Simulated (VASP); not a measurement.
# Fe2Si (I4/mcm) in VASP: single point with PBE

Aim: the single point of Fe2Si with PBE.

Everything below comes from runs of VASP 6.6.1. Logs are shortened: lines on timing, memory, paths and dates and some standing lists are left out, and cuts for length are marked.

### Step 1. The cell of the first run

The structure is tetragonal, space group I4/mcm (No. 140). The conventional cell has a = 5.651 Å, b = 5.651 Å, c = 4.700 Å, α = 90.00°, β = 90.00°, γ = 90.00°. Within 3.1 Å of Si (site symmetry 422) lie 2 Si at 2.35 Å and 8 Fe at 2.41 Å. Within 3.2 Å of Fe (site symmetry m2m) lie 4 Si at 2.41 Å and 11 Fe at 2.65 to 3.01 Å.

### Step 2. Single point, PBE

Input file INCAR:

```
SYSTEM = Fe2Si
PREC = Accurate
ENCUT = 690
EDIFF = 1E-6
ISMEAR = -1
SIGMA = 0.0204
LREAL = .FALSE.
LASPH = .TRUE.
NELM = 120
ALGO = Normal
ISIF = 2
LWAVE = .FALSE.
LCHARG = .TRUE.
GGA = PE
LELF = .TRUE.
LVHAR = .TRUE.
NBANDS = 45
GGA_COMPAT = .FALSE.
```

Input file KPOINTS:

```
Automatic mesh
0
G
  5 5 5
  0 0 0
```

Input file POSCAR:

```
Fe2Si
1.0
   -2.8255880000      2.8255880000      2.3499560000
    2.8255880000     -2.8255880000      2.3499560000
    2.8255880000      2.8255880000     -2.3499560000
Si Fe
2 4
Direct
    0.2500000000      0.2500000000      0.0000000000
    0.7500000000      0.7500000000      0.0000000000
    0.6661000000      0.1661000000      0.8322000000
    0.1661000000      0.3339000000      0.5000000000
    0.3339000000      0.8339000000      0.1678000000
    0.8339000000      0.6661000000      0.5000000000
```

Potentials or basis: VASP PAW PBE potentials, release 64 (Si, Fe_sv).

On the command line:

```console
cat potpaw_PBE.64/Si/POTCAR potpaw_PBE.64/Fe_sv/POTCAR > POTCAR
mpirun -np 1 vasp_std > vasp.out
```

OUTCAR:

```text
SYSTEM = Fe2Si
   PREC = Accurate
   ENCUT = 690
   EDIFF = 1E-6
   ISMEAR = -1
   LREAL = .FALSE.
   LASPH = .TRUE.
   NELM = 120
   ISIF = 2
   GGA = PE

 ion  position               nearest neighbor table
   1  0.250  0.250  0.000-   2 2.35   2 2.35   6 2.41   3 2.41   4 2.41   5 2.41   4 2.41   6 2.41
                             3 2.41   5 2.41
   2  0.750  0.750  0.000-   1 2.35   1 2.35   5 2.41   3 2.41   5 2.41   6 2.41   6 2.41   3 2.41
                             4 2.41   4 2.41
   3  0.666  0.166  0.832-   1 2.41   2 2.41   1 2.41   2 2.41
   4  0.166  0.334  0.500-   2 2.41   1 2.41   1 2.41   2 2.41
   5  0.334  0.834  0.168-   1 2.41   2 2.41   1 2.41   2 2.41
   6  0.834  0.666  0.500-   1 2.41   2 2.41   2 2.41   1 2.41

  LATTYP: Found a body centered tetragonal cell.
 ALAT       =     5.6511760000
 C/A-ratio  =     0.8316697268

  Lattice vectors:

 A1 = (  -2.8255880000,   2.8255880000,   2.3499560000)
 A2 = (   2.8255880000,  -2.8255880000,   2.3499560000)
 A3 = (   2.8255880000,   2.8255880000,  -2.3499560000)

Analysis of symmetry for initial positions (statically):
=====================================================================
 Subroutine PRICEL returns:
 Original cell was already a primitive cell.

 Routine SETGRP: Setting up the symmetry group for a
 body centered tetragonal supercell.

 Subroutine GETGRP returns: Found 16 space group operations
 (whereof  8 operations were pure point group operations)
 out of a pool of 16 trial point group operations.

The static configuration has the point symmetry C_4h.
 The point group associated with its full space group is D_4h.

Analysis of symmetry for dynamics (positions and initial velocities):
=====================================================================
 Subroutine PRICEL returns:
 Original cell was already a primitive cell.

 Routine SETGRP: Setting up the symmetry group for a
 body centered tetragonal supercell.

 Subroutine GETGRP returns: Found 16 space group operations
 (whereof  8 operations were pure point group operations)
 out of a pool of 16 trial point group operations.

The dynamic configuration has the point symmetry C_4h.
 The point group associated with its full space group is D_4h.

 Subroutine INISYM returns: Found 16 space group operations
 (whereof  8 operations are pure point group operations),
 and found     1 'primitive' translations

----------------------------------------------------------------------------------------

                                     Primitive cell

  volume of cell :      75.0477

  direct lattice vectors                    reciprocal lattice vectors
    -2.825588000  2.825588000  2.349956000     0.000000000  0.176954319  0.212769941
     2.825588000 -2.825588000  2.349956000     0.176954319  0.000000000  0.212769941
     2.825588000  2.825588000 -2.349956000     0.176954319  0.176954319  0.000000000

  length of vectors
     4.635751103  4.635751103  4.635751103     0.276737925  0.276737925  0.250251198

  position of ions in fractional coordinates (direct lattice)
     0.250000000  0.250000000  0.000000000
     0.750000000  0.750000000  0.000000000
     0.666100000  0.166100000  0.832200000
     0.166100000  0.333900000  0.500000000
     0.333900000  0.833900000  0.167800000
     0.833900000  0.666100000  0.500000000

  ion indices of the primitive-cell ions
   primitive index   ion index
                 1           1
                 2           2
                 3           3
                 4           4
                 5           5
                 6           6

----------------------------------------------------------------------------------------

 KPOINTS: Automatic mesh

Automatic generation of k-mesh.
 Grid dimensions read from file:
 generate k-points for:    5    5    5

 Generating k-lattice:

  Cartesian coordinates                     Fractional coordinates (reciprocal lattice)
     0.000000000  0.035390864  0.042553988     0.200000000  0.000000000  0.000000000
     0.035390864  0.000000000  0.042553988     0.000000000  0.200000000  0.000000000
     0.035390864  0.035390864  0.000000000     0.000000000  0.000000000  0.200000000

  Length of vectors
     0.055347585  0.055347585  0.050050240

  Shift w.r.t. Gamma in fractional coordinates (k-lattice)
     0.000000000  0.000000000  0.000000000

 Subroutine IBZKPT returns following result:
 ===========================================

 Found     18 irreducible k-points:

 Following reciprocal coordinates:
            Coordinates               Weight
  0.000000  0.000000  0.000000      1.000000
  0.200000  0.000000 -0.000000      8.000000
  0.400000  0.000000 -0.000000      8.000000
  0.200000  0.200000 -0.000000      8.000000
  0.400000  0.200000 -0.000000     16.000000
 -0.400000  0.200000  0.000000     16.000000
[... 10 lines left out ...]
 -0.400000  0.400000  0.400000      4.000000
 -0.400000 -0.400000  0.400000      2.000000
   k-points           NKPTS =     18   k-points in BZ     NKDIM =     18   number of bands    NBANDS=     45
   number of dos      NEDOS =    301   number of ions     NIONS =      6
   total plane-waves  NPLWV =  64000
   dimension x,y,z NGX =    40 NGY =   40 NGZ =   40
   dimension x,y,z NGXF=    80 NGYF=   80 NGZF=   80
   ions per type =               2   4
   NGX,Y,Z   is equivalent  to a cutoff of  14.34, 14.34, 14.34 a.u.
   NGXF,Y,Z  is equivalent  to a cutoff of  28.69, 28.69, 28.69 a.u.
 SYSTEM =  Fe2Si
   PREC   = accura    normal or accurate (medium, high low for compatibility)
   ISTART =      0    job   : 0-new  1-cont  2-samecut
   ICHARG =      2    charge: 1-file 2-atom 10-const
   ISPIN  =      1    spin polarized calculation?
   LNONCOLLINEAR =      F non collinear calculations
   LSORBIT =      F    spin-orbit coupling
   LASPH  =      T    aspherical Exc in radial PAW
   ENCUT  =  690.0 eV  50.71 Ry    7.12 a.u.   9.93  9.93  9.93*2*pi/ulx,y,z
   NELM   =    120;   NELMIN=  2; NELMDL= -5     # of ELM steps
   EDIFF  = 0.1E-05   stopping-criterion for ELM
   LREAL  =      F    real-space projection
   EDIFFG = 0.1E-04   stopping-criterion for IOM
   NSW    =      0    number of steps for IOM
   IBRION =     -1    ionic relax: 0-MD 1-quasi-New 2-CG
   NFREE  =      0    steps in history (QN), initial steepest desc. (CG)
   ISIF   =      2    stress and relaxation
   ISYM   =      2    0-nonsym 1-usesym 2-fastsym
   POTIM  = 0.5000    time-step for ionic-motion
   TEBEG  =    0.0;   TEEND  =   0.0 temperature during run
   PSTRESS=    0.0 pullay stress
   NELECT =      72.0000    total number of electrons
   NUPDOWN=      -1.0000    fix difference up-down
   EMIN   =  10.00;   EMAX   =-10.00  energy-range for DOS
   EFERMI =   0.00;   METHOD = LEGACY
   ISMEAR =    -1;   SIGMA  =   0.02  broadening in eV -4-tet -1-fermi 0-gaus
   EFERMI_NEDOS =   21; number of points for ismear=-14 and -15
   IALGO  =     38    algorithm
   IMIX   =      4    mixing-type and parameters
     AMIX     =   0.40;   BMIX     =  1.00
     AMIX_MAG =   1.60;   BMIX_MAG =  1.00
  volume/ion in A,a.u.               =      12.51        84.41
  Fermi-wavevector in a.u.,A,eV,Ry     =   1.614631  3.051210 35.470826  2.607032
  Thomas-Fermi vector in A             =   2.709508
   LORBIT       =      0    0 simple, 1 ext, 2 COOP (PROOUT), +10 PAW based schemes
   GGA     = PE    functional components
   LHFCALC =     F    Hartree Fock is set to
   AEXX    =    0.0000 exact exchange contribution
   IVDW    =     0    specifies the selected vdW correction
   LEPSILON=     F    determine dielectric tensor
   LRPA    =     F    only Hartree local field effects (RPA)
 non-spin polarized calculation
  energy-cutoff  :      690.00
  volume of cell :       75.05
 maximum number of plane-waves:      3101
   NGX = 19   NGY = 19   NGZ = 19

 number of electron      72.0000011 magnetization

 Free energy of the ion-electron system (eV)
  ---------------------------------------------------
  ext. energy  EPLUGINS =         0.00000000
  ---------------------------------------------------
  free energy    TOTEN  =       -43.95614015 eV

  energy without entropy =      -43.93827582  energy(sigma->0) =      -43.94720798

 E-fermi :  10.7383     XC(G=0): -12.6226

 val. band max:       10.7211939818   @ k =  -0.2000   0.2000   0.0000
 cond. band min:      10.7389421870   @ k =  -0.2000   0.4000   0.2000
 fundamental gap:      0.0177482051
 Fermi energy:        10.7383049579

 k-point     1 :       0.0000    0.0000    0.0000
  band No.  band energies     occupation
      1     -75.9454      2.00000
      2     -75.9356      2.00000
      3     -75.9238      2.00000
      4     -75.9238      2.00000
      5     -42.1559      2.00000
      6     -42.1384      2.00000
[... 37 lines left out ...]
     44      13.6375      0.00000
     45      13.9457      0.00000

 k-point     2 :       0.2000    0.0000   -0.0000
  band No.  band energies     occupation
      1     -75.9433      2.00000
      2     -75.9350      2.00000
      3     -75.9253      2.00000
      4     -75.9250      2.00000
      5     -42.1564      2.00000
      6     -42.1390      2.00000
[... 37 lines left out ...]
     44      14.2866      0.00000
     45      14.8279      0.00000

 k-point     3 :       0.4000    0.0000   -0.0000
  band No.  band energies     occupation
      1     -75.9381      2.00000
      2     -75.9343      2.00000
      3     -75.9285      2.00000
      4     -75.9277      2.00000
      5     -42.1541      2.00000
      6     -42.1466      2.00000
[... 37 lines left out ...]
     44      15.4998      0.00000
     45      15.5790      0.00000

 k-point     4 :       0.2000    0.2000   -0.0000
  band No.  band energies     occupation
      1     -75.9392      2.00000
      2     -75.9339      2.00000
      3     -75.9281      2.00000
      4     -75.9274      2.00000
      5     -42.1604      2.00000
      6     -42.1392      2.00000
[... 613 lines left out ...]
     44      14.0275      0.00000
     45      14.9750      0.00000

 k-point    17 :      -0.4000    0.4000    0.4000
  band No.  band energies     occupation
      1     -75.9361      2.00000
      2     -75.9346      2.00000
      3     -75.9296      2.00000
      4     -75.9282      2.00000
      5     -42.1491      2.00000
      6     -42.1384      2.00000
[... 37 lines left out ...]
     44      16.3420      0.00000
     45      16.3657      0.00000

 k-point    18 :      -0.4000   -0.4000    0.4000
  band No.  band energies     occupation
      1     -75.9332      2.00000
      2     -75.9332      2.00000
      3     -75.9320      2.00000
      4     -75.9303      2.00000
      5     -42.1578      2.00000
      6     -42.1323      2.00000
[... 37 lines left out ...]
     44      15.4354      0.00000
     45      16.2342      0.00000

------------------------ aborting loop because EDIFF is reached ----------------------------------------

  FORCE on cell =-STRESS in cart. coord.  units (eV):
  Direction    XX          YY          ZZ          XY          YZ          ZX
  --------------------------------------------------------------------------------------
  -------------------------------------------------------------------------------------
  Total      -12.0408783    -12.0408783     -5.8921784      0.0000000     -0.0000000      0.0000000
  in kB     -257.0581357   -257.0581357   -125.7908565      0.0000000     -0.0000000      0.0000000
  external PRESSURE =    -213.3023759 kB  Pullay stress =       0.0000000 kB

 VOLUME and BASIS-vectors are now :
 -----------------------------------------------------------------------------
  energy-cutoff  :      690.00
  volume of cell :       75.05
      direct lattice vectors                 reciprocal lattice vectors
    -2.825588000  2.825588000  2.349956000     0.000000000  0.176954319  0.212769941
     2.825588000 -2.825588000  2.349956000     0.176954319  0.000000000  0.212769941
     2.825588000  2.825588000 -2.349956000     0.176954319  0.176954319  0.000000000

 POSITION                                       TOTAL-FORCE (eV/Angst)
 -----------------------------------------------------------------------------------
      0.00000      0.00000      1.17498        -0.000000     -0.000000      0.000000
      0.00000      0.00000      3.52493        -0.000000      0.000000      0.000000
      0.93866      3.76425      0.00000        -0.314419     -0.314419     -0.000000
      1.88693      0.93866      0.00000         0.314419     -0.314419      0.000000
      1.88693     -0.93866      2.34996         0.314419      0.314419      0.000000
      0.93866      1.88693      2.34996        -0.314419      0.314419      0.000000
 -----------------------------------------------------------------------------------
    total drift:                               -0.000000      0.000000     -0.000000

  FREE ENERGIE OF THE ION-ELECTRON SYSTEM (eV)
  ---------------------------------------------------
  free  energy   TOTEN  =       -43.9561401480 eV

  energy  without entropy=      -43.9382758170  energy(sigma->0) =      -43.94720798
```

It took 70 s on 1 thread of Intel Xeon Platinum 8488C (Sapphire Rapids), shared host; peak memory 0.27 GiB.

What came out:

* Free energy: -43.9561 eV
* Pressure: -21.3 GPa
* Largest force: 0.445 eV/Å
* Band gap on the k mesh: zero (bands 36 and 37 overlap by 0.29 eV)

Forces in eV/Å, atoms in the order of the input:
```
Si   0.000  0.000  0.000
Si   0.000  0.000  0.000
Fe  -0.314 -0.314  0.000
Fe   0.314 -0.314  0.000
Fe   0.314  0.314  0.000
Fe  -0.314  0.314  0.000
```

Caveat: the stress differs along the axes, from -26 to -13 GPa; the run has no spin polarisation.
